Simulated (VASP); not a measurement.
Wanted: the native input for a VASP 6.6.1 run.

```
Task                   : single point
Functional             : LDA
Potentials or basis    : VASP PAW LDA potentials, release 64 (Sc_sv, Ag, Sn_d)
Cutoff                 : 400 eV
k mesh                 : 3 × 3 × 4, shifted
Occupations            : fermi-dirac, width 0.1 eV
Spin                   : no spin polarisation
Dipole correction      : no
Further INCAR settings : ALGO = Normal; EDIFF = 1e-06; NBANDS = 58
```

The structure of Sc3Ag2Sn3 lies in POSCAR:

```
Sc3Ag2Sn3
1.0
    3.3837170000      6.1053000000      0.0431690000
   -3.6279920000      6.2463330000      0.0972290000
   -0.0331210000      0.0496630000      4.2807390000
Sc Ag Sn
3 2 3
Direct
    0.5731320000      0.3971100000      0.3809110000
    0.4581850000      0.9629980000      0.5126340000
    0.9802100000      0.5806400000      0.4952920000
    0.8217880000      0.0309060000      0.9258480000
    0.0367070000      0.2092790000      0.0003910000
    0.6367760000      0.6825180000      0.9689410000
    0.3677330000      0.3159280000      0.0029230000
    0.0320360000      0.9645110000      0.5177220000
```

The input as run:

INCAR

```
SYSTEM = Sc3Ag2Sn3
PREC     = Accurate       ! precision mode
ENCUT    = 400            ! plane-wave cutoff, eV
EDIFF    = 1E-6           ! SCF threshold, eV
ISMEAR   = -1             ! smearing method
SIGMA    = 0.1            ! smearing width, eV
LREAL    = .False.        ! projectors in reciprocal space
LASPH    = .True.         ! aspherical terms in the spheres
NELM     = 120            ! most SCF steps
ALGO     = Normal         ! electronic algorithm
ISIF     = 2              ! what is computed and relaxed
LWAVE    = .False.        ! write WAVECAR
LCHARG   = .False.        ! write CHGCAR
GGA      = CA             ! functional
NBANDS   = 58             ! bands
GGA_COMPAT= .False.
```

KPOINTS

```
Automatic mesh
0
Gamma
  3 3 4
  0.5 0 0
```

Potentials or basis: VASP PAW LDA potentials, release 64 (Sc_sv, Ag, Sn_d).

Launch:

```bash
$ cat potpaw_LDA.64/Sc_sv/POTCAR potpaw_LDA.64/Ag/POTCAR potpaw_LDA.64/Sn_d/POTCAR > POTCAR
$ mpirun -np 1 vasp_std > vasp.out
```

It gave:

```json
{
  "Pressure": "4.4 GPa",
  "Largest force": "8.999 eV/Å",
  "Band gap on the k mesh": "zero (an odd number of electrons rules out a gap without spin polarisation)"
}
```

Caveat: the k points lie up to 0.37 Å⁻¹ apart, too coarse for converged energies and pressures of a metal; spin-orbit coupling is left out, which moves the levels of the heavy elements; forces of over 1 eV/Å act on the atoms, so gaps and moduli don't describe the material at rest.

It took 100 s on 1 thread of Intel Xeon 8481C (shared host), peak memory 0.27 GiB.
